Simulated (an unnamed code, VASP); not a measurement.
Mg5ZnO6: VASP beside the unnamed code

INCAR

```
SYSTEM = Mg5ZnO6
PREC = Accurate
ENCUT = 600
EDIFF = 1E-6
ISMEAR = -4
SIGMA = 0.02
LREAL = .False.
LASPH = .True.
NELM = 120
ALGO = Normal
ISIF = 2
LWAVE = .False.
LCHARG = .False.
GGA = PE
NBANDS = 41
GGA_COMPAT = .False.
```

File KPOINTS:

```
regular mesh
0
Gamma
  8 8 2
  0 0 0
```

The input POSCAR:

```
Mg5ZnO6
1.0
    3.0186229121      0.0000000000      0.0000000000
    0.0000000000      3.0186229121      0.0000000000
    0.0000000000      0.0000000000     12.7992760565
Mg Zn O
5 1 6
Direct
    0.0000000000      0.0000000000      0.6655847162
    0.5000000000      0.5000000000      0.5000000000
    0.0000000000      0.0000000000      0.3344152838
    0.5000000000      0.5000000000      0.1668094998
    0.5000000000      0.5000000000      0.8331905002
    0.0000000000      0.0000000000      0.0000000000
    0.0000000000      0.0000000000      0.5000000000
    0.5000000000      0.5000000000      0.3340229278
    0.0000000000      0.0000000000      0.1690970157
    0.5000000000      0.5000000000      0.0000000000
    0.0000000000      0.0000000000      0.8309029843
    0.5000000000      0.5000000000      0.6659770722
```

Input for the unnamed code:

```yaml
crystal:
  lattice:
    - [3.0186229121, 0.0, 0.0]
    - [0.0, 3.0186229121, 0.0]
    - [0.0, 0.0, 12.7992760565]
  atoms:
    - { symbol: Mg, position: [0.0, 0.0, 0.6655847162] }
    - { symbol: Mg, position: [0.5, 0.5, 0.5] }
    - { symbol: Mg, position: [0.0, 0.0, 0.3344152838] }
    - { symbol: Mg, position: [0.5, 0.5, 0.1668094998] }
    - { symbol: Mg, position: [0.5, 0.5, 0.8331905002] }
    - { symbol: Zn, position: [0.0, 0.0, 0.0] }
    - { symbol: O, position: [0.0, 0.0, 0.5] }
    - { symbol: O, position: [0.5, 0.5, 0.3340229278] }
    - { symbol: O, position: [0.0, 0.0, 0.1690970157] }
    - { symbol: O, position: [0.5, 0.5, 0.0] }
    - { symbol: O, position: [0.0, 0.0, 0.8309029843] }
    - { symbol: O, position: [0.5, 0.5, 0.6659770722] }
basis:
  ecutwfc: 420
  xc_grid: 1
kpoints:
  mp_grid: { grid: [8, 8, 2] }
hamiltonian:
  xc: pbe
scf:
  occupations: { method: tetrahedron_uncorrected }
  n_extra_bands: 4
output:
  forces: true
  eigenvalues: true
  stress: true
```

Alike in both runs: task single point; functional PBE; k mesh 8 × 8 × 2; no spin polarisation.

|  | VASP | unnamed code |
| --- | --- | --- |
| version | VASP 6.6.1 | unnamed code |
| potentials or method | VASP PAW PBE potentials, release 64 (Mg, Zn, O) | scalar-relativistic, plane waves, PAW |
| plane-wave cutoff (eV) | 600 | 420 |
| occupations | tetrahedron | tetrahedron-uncorrected |
| valence electrons in the cell | 58 | 98 |

The unnamed code gave:

```
gap on the k mesh at the Fermi level (eV) : 2.68
pressure (GPa)                            : 0.0
rms of the force components (eV/Å)        : 0.001
```

**Question.** What did VASP give for the same quantities?

**Answer.** gap on the k mesh at the Fermi level (eV): 2.65; pressure (GPa): -0.7; rms of the force components (eV/Å): 0.008.

Atom by atom the forces differ by 0.009 eV/Å (rms over components). VASP's potentials hold 58 valence electrons a cell and the unnamed code's 98, so a difference there can come from the potentials and not from the codes. The unnamed code's warnings: band table not solved further.

Cost of the runs:

|  | VASP | unnamed code |
| --- | --- | --- |
| wall time | not given | 19 s |
| run on | 1 core | 1 thread |
| processor | virtual AMD Turin | Intel Xeon at 2.5 GHz (Skylake/Cascade Lake) |
| launch command | `mpirun -np 1 vasp_std > vasp.out` | `dft run input.yaml --threads 1 --pin off --max-ram 2560MiB --backend cpu --events-out ev --progress --plain --runs-dir out` |

Each time is that of a single run on a shared host, so it is rough. A time includes anything else that the run computed. The unnamed code was a development build.
